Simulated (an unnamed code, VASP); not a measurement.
**Al2Pt: VASP beside the unnamed code**

The input INCAR:

```
SYSTEM = Al2Pt
ALGO = Normal ; EDIFF = 1E-7
ENCUT = 520 ; GGA = PE
ISIF = 2 ; ISMEAR = 0
LASPH = .True. ; LCHARG = .False.
LREAL = .False. ; LWAVE = .False.
NBANDS = 15 ; NELM = 100
PREC = Accurate ; SIGMA = 0.1
```

Contents of KPOINTS:

```
k-points
0
Gamma
  6 6 6
  0 0 0
```

Contents of POSCAR:

```
Al2Pt
1.0
    0.0000000000      2.9562061583      2.9562061583
    2.9562061583      0.0000000000      2.9562061583
    2.9562061583      2.9562061583      0.0000000000
Al Pt
2 1
Direct
    0.2500000000      0.2500000000      0.2500000000
    0.7500000000      0.7500000000      0.7500000000
    0.0000000000      0.0000000000      0.0000000000
```

Input for the unnamed code:

```yaml
crystal:
  lattice:
    - [0.0, 2.9562061583, 2.9562061583]
    - [2.9562061583, 0.0, 2.9562061583]
    - [2.9562061583, 2.9562061583, 0.0]
  atoms:
    - { symbol: Al, position: [0.25, 0.25, 0.25] }
    - { symbol: Al, position: [0.75, 0.75, 0.75] }
    - { symbol: Pt, position: [0.0, 0.0, 0.0] }
basis:
  ecutwfc: 420
kpoints:
  mp_grid: { grid: [6, 6, 6] }
hamiltonian:
  xc: pbe
scf:
  occupations: { method: gaussian, width: 0.1 }
output:
  forces: true
  stress: true
  eigenvalues: true
```

Alike in both runs: task single point; functional PBE; k mesh 6 × 6 × 6; occupations gaussian, width 0.1 eV; no spin polarisation.

```csv
,VASP,unnamed code
version,VASP 6.6.1,unnamed code
potentials or method,"VASP PAW PBE potentials, release 64 (Al, Pt), cutoff 520 eV","scalar-relativistic, plane waves, PAW"
valence electrons in the cell,16,24
```

|  | VASP | unnamed code | unnamed code less VASP |
| --- | --- | --- | --- |
| gap on the k mesh at the Fermi level (eV) | none | none | - |
| pressure (GPa) | 2.1 | 2.2 | +0.17 |

A gap of «none» marks a metal or a gap that the smearing closes. With one functional, cell and mesh, what is left measures potentials, basis and numerics. VASP's potentials hold 16 valence electrons a cell and the unnamed code's 24, so a difference there can come from the potentials and not from the codes.

Spin-orbit coupling is off throughout.
